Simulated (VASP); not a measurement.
A run of VASP 6.6.1:

Contents of INCAR:

```
SYSTEM = SnO
PREC = Accurate ; ENCUT = 600
EDIFF = 1E-6 ; ISMEAR = 0
SIGMA = 0.01 ; LREAL = .False.
LASPH = .True. ; NELM = 120
ALGO = Normal ; ISIF = 2
LWAVE = .False. ; LCHARG = .True.
GGA = PS ; LELF = .True.
LVHAR = .True. ; NBANDS = 28
GGA_COMPAT = .False.
```

Contents of KPOINTS:

```
Automatic mesh
0
Gamma
  6 6 2
  0 0 0
```

File POSCAR:

```
SnO
1.0
    3.2981563100      0.0000000000      0.0000000000
   -1.6490781550      2.8562871501      0.0000000000
    0.0000000000      0.0000000000      9.2163700436
Sn O
2 2
Direct
    0.3333333333      0.6666666667     -0.0066374661
    0.6666666667      0.3333333333      0.4933625339
    0.3333333333      0.6666666667      0.3816374661
    0.6666666667      0.3333333333      0.8816374661
```

Potentials or basis: VASP PAW PBE potentials, release 64 (Sn_d, O).

The run is started by

```bash
$ cat potpaw_PBE.64/Sn_d/POTCAR potpaw_PBE.64/O/POTCAR > POTCAR
$ mpirun -np 1 vasp_std > vasp.out
```

Hardware: 1 thread of Intel(R) Xeon(R) Processor (Emerald Rapids) (shared host).

**Question.** Estimate the wall time of this run.

**Answer.** Run time: 29 s on 1 thread of Intel(R) Xeon(R) Processor (Emerald Rapids) (shared host), peak memory 0.24 GiB. Counts: scf iterations 14, k points 14.
